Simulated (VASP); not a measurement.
# Sr2FeCl (R-3m) in VASP: single point with PBE

Aim: the single point of Sr2FeCl with PBE.

Everything below comes from runs of VASP 6.6.1. Logs are shortened: lines on timing, memory, paths and dates and some standing lists are left out, and cuts for length are marked.

## 1. The cell of the first run

Symmetry: R-3m, No. 166, trigonal system. The conventional cell has a = 3.914 Å, b = 3.914 Å, c = 21.032 Å, α = 90.00°, β = 90.00°, γ = 120.00°. Within 3.5 Å of Fe (site symmetry -3m) lie 6 Sr at 2.63 Å. Within 4.2 Å of Cl (site symmetry -3m) lie 6 Sr at 3.12 Å and 6 Cl at 3.91 Å and 6 Fe at 4.17 Å. Sr (site symmetry 3m) has 3 Fe at 2.63 Å and 3 Cl at 3.12 Å and 3 Sr at 3.52 Å within 3.6 Å.

## 2. Single point, PBE

File INCAR:

```
  PREC = Accurate
  ENCUT = 520
  EDIFF = 1E-6
  ISMEAR = -1
  SIGMA = 0.1
  LREAL = False
  LASPH = True
  NELM = 80
  ALGO = Normal
  ISIF = 2
  LWAVE = False
  LCHARG = False
  GGA = PE
  NBANDS = 26
```

File KPOINTS:

```
Automatic mesh
0
Gamma
  10 10 10
```

File POSCAR:

```
Sr2FeCl
1.0
    1.9567720000      3.3892220000      0.0000000000
   -1.9567720000      3.3892220000      0.0000000000
    0.0000000000     -2.2594820000      7.0105840000
Fe Cl Sr
1 1 2
Direct
    0.5000000000      0.5000000000      0.5000000000
    0.0000000000      0.0000000000      0.0000000000
    0.2308000000      0.2308000000      0.6924000000
    0.7692000000      0.7692000000      0.3076000000
```

Potentials or basis: VASP PAW PBE potentials, release 64 (Fe, Cl, Sr_sv).

Command:

```
> cat potpaw_PBE.64/Fe/POTCAR potpaw_PBE.64/Cl/POTCAR potpaw_PBE.64/Sr_sv/POTCAR > POTCAR
> mpirun -np 1 vasp_std > vasp.out
```

OUTCAR:

```text
PREC = Accurate
   ENCUT = 520
   EDIFF = 1E-6
   ISMEAR = -1
   LREAL = False
   LASPH = True
   NELM = 80
   ISIF = 2
   GGA = PE

 ion  position               nearest neighbor table
   1  0.500  0.500  0.500-   3 2.63   4 2.63   3 2.63   3 2.63   4 2.63   4 2.63
   2  0.000  0.000  0.000-   3 3.12   4 3.12   4 3.12   4 3.12   3 3.12   3 3.12
   3  0.231  0.231  0.692-   1 2.63   1 2.63   1 2.63   2 3.12   2 3.12   2 3.12   4 3.52   4 3.52
                             4 3.52   4 4.87   4 4.87   4 4.87
   4  0.769  0.769  0.308-   1 2.63   1 2.63   1 2.63   2 3.12   2 3.12   2 3.12   3 3.52   3 3.52
                             3 3.52   3 4.87   3 4.87   3 4.87

  LATTYP: Found a trigonal (rhomboedric) cell.
 ALAT       =     7.3657014024
 COS(alpha) =     0.8588495626

  Lattice vectors:

 A1 = (   1.9567720000,   1.1297400000,   7.0105840000)
 A2 = (  -1.9567720000,   1.1297400000,   7.0105840000)
 A3 = (   0.0000000000,  -2.2594820000,   7.0105840000)

Analysis of symmetry for initial positions (statically):
=====================================================================
 Subroutine PRICEL returns:
 Original cell was already a primitive cell.

 Routine SETGRP: Setting up the symmetry group for a
 trigonal (rhombohedral) supercell.

 Subroutine GETGRP returns: Found 12 space group operations
 (whereof 12 operations were pure point group operations)
 out of a pool of 12 trial point group operations.

The static configuration has the point symmetry D_3d.

Analysis of symmetry for dynamics (positions and initial velocities):
=====================================================================
 Subroutine PRICEL returns:
 Original cell was already a primitive cell.

 Routine SETGRP: Setting up the symmetry group for a
 trigonal (rhombohedral) supercell.

 Subroutine GETGRP returns: Found 12 space group operations
 (whereof 12 operations were pure point group operations)
 out of a pool of 12 trial point group operations.

The dynamic configuration has the point symmetry D_3d.

 Subroutine INISYM returns: Found 12 space group operations
 (whereof 12 operations are pure point group operations),
 and found     1 'primitive' translations

----------------------------------------------------------------------------------------

                                     Primitive cell

  volume of cell :      92.9875

  direct lattice vectors                    reciprocal lattice vectors
     1.956772000  3.389222000  0.000000000     0.255522871  0.147526482  0.047547170
    -1.956772000  3.389222000  0.000000000    -0.255522871  0.147526482  0.047547170
     0.000000000 -2.259482000  7.010584000     0.000000000  0.000000000  0.142641469

  length of vectors
     3.913538351  3.913538351  7.365700709     0.298859054  0.298859054  0.142641469

  position of ions in fractional coordinates (direct lattice)
     0.500000000  0.500000000  0.500000000
     0.000000000  0.000000000  0.000000000
     0.230800000  0.230800000  0.692400000
     0.769200000  0.769200000  0.307600000

  ion indices of the primitive-cell ions
   primitive index   ion index
                 1           1
                 2           2
                 3           3
                 4           4

----------------------------------------------------------------------------------------

 KPOINTS: Automatic mesh

Automatic generation of k-mesh.
 Grid dimensions read from file:
 generate k-points for:   10   10   10

 Generating k-lattice:

  Cartesian coordinates                     Fractional coordinates (reciprocal lattice)
     0.025552287  0.014752648  0.004754717     0.100000000 -0.000000000  0.000000000
    -0.025552287  0.014752648  0.004754717    -0.000000000  0.100000000  0.000000000
     0.000000000  0.000000000  0.014264147     0.000000000  0.000000000  0.100000000

  Length of vectors
     0.029885905  0.029885905  0.014264147

  Shift w.r.t. Gamma in fractional coordinates (k-lattice)
     0.000000000  0.000000000  0.000000000

 Subroutine IBZKPT returns following result:
 ===========================================

 Found    116 irreducible k-points:

 Following reciprocal coordinates:
            Coordinates               Weight
  0.000000  0.000000  0.000000      1.000000
  0.100000  0.000000 -0.000000      6.000000
  0.200000  0.000000 -0.000000      6.000000
  0.300000  0.000000 -0.000000      6.000000
  0.400000  0.000000 -0.000000      6.000000
  0.500000  0.000000  0.000000      3.000000
[... 16 lines left out ...]
  0.300000  0.300000 -0.000000      6.000000
  0.400000  0.300000  0.000000     12.000000
 [... further k-points ...]
   k-points           NKPTS =    116   k-points in BZ     NKDIM =    116   number of bands    NBANDS=     26
   number of dos      NEDOS =    301   number of ions     NIONS =      4
   total plane-waves  NPLWV =  50400
   dimension x,y,z NGX =    30 NGY =   30 NGZ =   56
   dimension x,y,z NGXF=    60 NGYF=   60 NGZF=  112
   ions per type =               1   1   2
   NGX,Y,Z   is equivalent  to a cutoff of  12.74, 12.74, 12.64 a.u.
   NGXF,Y,Z  is equivalent  to a cutoff of  25.49, 25.49, 25.28 a.u.
 SYSTEM =  unknown system
   PREC   = accura    normal or accurate (medium, high low for compatibility)
   ISTART =      0    job   : 0-new  1-cont  2-samecut
   ICHARG =      2    charge: 1-file 2-atom 10-const
   ISPIN  =      1    spin polarized calculation?
   LNONCOLLINEAR =      F non collinear calculations
   LSORBIT =      F    spin-orbit coupling
   LASPH  =      T    aspherical Exc in radial PAW
   ENCUT  =  520.0 eV  38.22 Ry    6.18 a.u.   7.28  7.28 13.70*2*pi/ulx,y,z
   NELM   =     80;   NELMIN=  2; NELMDL= -5     # of ELM steps
   EDIFF  = 0.1E-05   stopping-criterion for ELM
   LREAL  =      F    real-space projection
   EDIFFG = 0.1E-04   stopping-criterion for IOM
   NSW    =      0    number of steps for IOM
   IBRION =     -1    ionic relax: 0-MD 1-quasi-New 2-CG
   NFREE  =      0    steps in history (QN), initial steepest desc. (CG)
   ISIF   =      2    stress and relaxation
   ISYM   =      2    0-nonsym 1-usesym 2-fastsym
   POTIM  = 0.5000    time-step for ionic-motion
   TEBEG  =    0.0;   TEEND  =   0.0 temperature during run
   PSTRESS=    0.0 pullay stress
   NELECT =      35.0000    total number of electrons
   NUPDOWN=      -1.0000    fix difference up-down
   EMIN   =  10.00;   EMAX   =-10.00  energy-range for DOS
   EFERMI =   0.00;   METHOD = LEGACY
   ISMEAR =    -1;   SIGMA  =   0.10  broadening in eV -4-tet -1-fermi 0-gaus
   EFERMI_NEDOS =   21; number of points for ismear=-14 and -15
   IALGO  =     38    algorithm
   IMIX   =      4    mixing-type and parameters
     AMIX     =   0.40;   BMIX     =  1.00
     AMIX_MAG =   1.60;   BMIX_MAG =  1.00
  volume/ion in A,a.u.               =      23.25       156.88
  Fermi-wavevector in a.u.,A,eV,Ry     =   1.182014  2.233683 19.009483  1.397158
  Thomas-Fermi vector in A             =   2.318277
   LORBIT       =      0    0 simple, 1 ext, 2 COOP (PROOUT), +10 PAW based schemes
   GGA     = PE    functional components
   LHFCALC =     F    Hartree Fock is set to
   AEXX    =    0.0000 exact exchange contribution
   IVDW    =     0    specifies the selected vdW correction
   LEPSILON=     F    determine dielectric tensor
   LRPA    =     F    only Hartree local field effects (RPA)
 non-spin polarized calculation
  energy-cutoff  :      520.00
  volume of cell :       92.99
 maximum number of plane-waves:      2540
 NGX is ok and might be reduce to    30
   NGX = 15   NGY = 15   NGZ = 27

 number of electron      35.0000005 magnetization

 Free energy of the ion-electron system (eV)
  ---------------------------------------------------
  ext. energy  EPLUGINS =         0.00000000
  ---------------------------------------------------
  free energy    TOTEN  =       -12.59968405 eV

  energy without entropy =      -12.34224713  energy(sigma->0) =      -12.47096559

 E-fermi :   3.8855     XC(G=0):  -9.6626

 val. band max:        3.8852387368   @ k =   0.5000   0.5000   0.2000
 cond. band min:       3.8978501919   @ k =   0.5000   0.0000   0.1000
 fundamental gap:      0.0126114552
 Fermi energy:         3.8855069741

 k-point     1 :       0.0000    0.0000    0.0000
  band No.  band energies     occupation
      1     -30.7420      2.00000
      2     -30.6423      2.00000
      3     -13.6239      2.00000
      4     -12.8010      2.00000
      5     -12.8010      2.00000
      6     -12.6287      2.00000
[... 18 lines left out ...]
     25       9.1559      0.00000
     26       9.7500      0.00000

 k-point     2 :       0.1000    0.0000   -0.0000
  band No.  band energies     occupation
      1     -30.7360      2.00000
      2     -30.6415      2.00000
      3     -13.5817      2.00000
      4     -12.8587      2.00000
      5     -12.8096      2.00000
      6     -12.7377      2.00000
[... 18 lines left out ...]
     25       8.9392      0.00000
     26       9.4951      0.00000

 k-point     3 :       0.2000    0.0000   -0.0000
  band No.  band energies     occupation
      1     -30.7200      2.00000
      2     -30.6398      2.00000
      3     -13.4658      2.00000
      4     -12.9849      2.00000
      5     -12.9453      2.00000
      6     -12.8319      2.00000
[... 18 lines left out ...]
     25       8.9919      0.00000
     26       9.2971      0.00000

 k-point     4 :       0.3000    0.0000   -0.0000
  band No.  band energies     occupation
      1     -30.6986      2.00000
      2     -30.6391      2.00000
      3     -13.3140      2.00000
      4     -13.1474      2.00000
      5     -13.1015      2.00000
      6     -12.8591      2.00000
[... 18 lines left out ...]
     25       9.1001      0.00000
     26       9.4407      0.00000
[... 496 lines left out ...]
      1     -30.6882      2.00000
      2     -30.6392      2.00000
      3     -13.2260      2.00000
      4     -13.2080      2.00000
      5     -13.1077      2.00000
      6     -12.9414      2.00000
[... 18 lines left out ...]
     25       8.8633      0.00000
     26       9.6206      0.00000

 k-point    23 :       0.3000    0.3000   -0.0000
  band No.  band energies     occupation
      1     -30.6984      2.00000
      2     -30.6393      2.00000
      3     -13.3520      2.00000
      4     -13.2216      2.00000
      5     -12.9554      2.00000
      6     -12.8642      2.00000
[... 18 lines left out ...]
     25       9.0786      0.00000
     26       9.1121      0.00000

 k-point    24 :       0.4000    0.3000    0.0000
  band No.  band energies     occupation
      1     -30.6853      2.00000
      2     -30.6400      2.00000
      3     -13.3908      2.00000
      4     -13.2113      2.00000
      5     -12.9352      2.00000
      6     -12.9136      2.00000
[... 18 lines left out ...]
     25       9.3050      0.00000
     26       9.4889      0.00000

 [... further k-points ...]

------------------------ aborting loop because EDIFF is reached ----------------------------------------

  FORCE on cell =-STRESS in cart. coord.  units (eV):
  Direction    XX          YY          ZZ          XY          YZ          ZX
  --------------------------------------------------------------------------------------
  -------------------------------------------------------------------------------------
  Total        8.1099372      8.1099060      9.0859216      0.0000000     -0.0000009      0.0000000
  in kB      139.7344976    139.7339597    156.5507435      0.0000000     -0.0000149      0.0000000
  external PRESSURE =     145.3397336 kB  Pullay stress =       0.0000000 kB

 VOLUME and BASIS-vectors are now :
 -----------------------------------------------------------------------------
  energy-cutoff  :      520.00
  volume of cell :       92.99
      direct lattice vectors                 reciprocal lattice vectors
     1.956772000  3.389222000  0.000000000     0.255522871  0.147526482  0.047547170
    -1.956772000  3.389222000  0.000000000    -0.255522871  0.147526482  0.047547170
     0.000000000 -2.259482000  7.010584000     0.000000000  0.000000000  0.142641469

 POSITION                                       TOTAL-FORCE (eV/Angst)
 -----------------------------------------------------------------------------------
      0.00000      2.25948      3.50529         0.000000      0.000000     -0.000000
      0.00000      0.00000      0.00000        -0.000000      0.000000     -0.000000
      0.00000     -0.00000      4.85413         0.000000     -0.000000      3.060525
      0.00000      4.51896      2.15646         0.000000      0.000000     -3.060525
 -----------------------------------------------------------------------------------
    total drift:                               -0.000000     -0.000000      0.000000

  FREE ENERGIE OF THE ION-ELECTRON SYSTEM (eV)
  ---------------------------------------------------
  free  energy   TOTEN  =       -12.5996840539 eV

  energy  without entropy=      -12.3422471278  energy(sigma->0) =      -12.47096559
```

It took 4.6 min on 1 thread of Intel Xeon Platinum 8375C at 2.90GHz (Ice Lake), shared host; peak memory 0.42 GiB.

What came out:

```
Free energy            : -12.5997 eV
Pressure               : 14.5 GPa
Largest force          : 3.061 eV/Å
Band gap on the k mesh : zero (an odd number of electrons rules out a gap without spin polarisation)
```

Forces on the atoms (eV/Å):
```
Fe   0.000  0.000  0.000
Cl   0.000  0.000  0.000
Sr   0.000  0.000  3.061
Sr   0.000  0.000 -3.061
```

Caveat: the cell stands under pressure; an odd number of electrons without spin polarisation forces a metal; a magnetic or distorted state may lie lower; the run has no spin polarisation. With open d or f shells a metallic result of PBE can be an artefact of self-interaction; +U or a hybrid may open a gap.
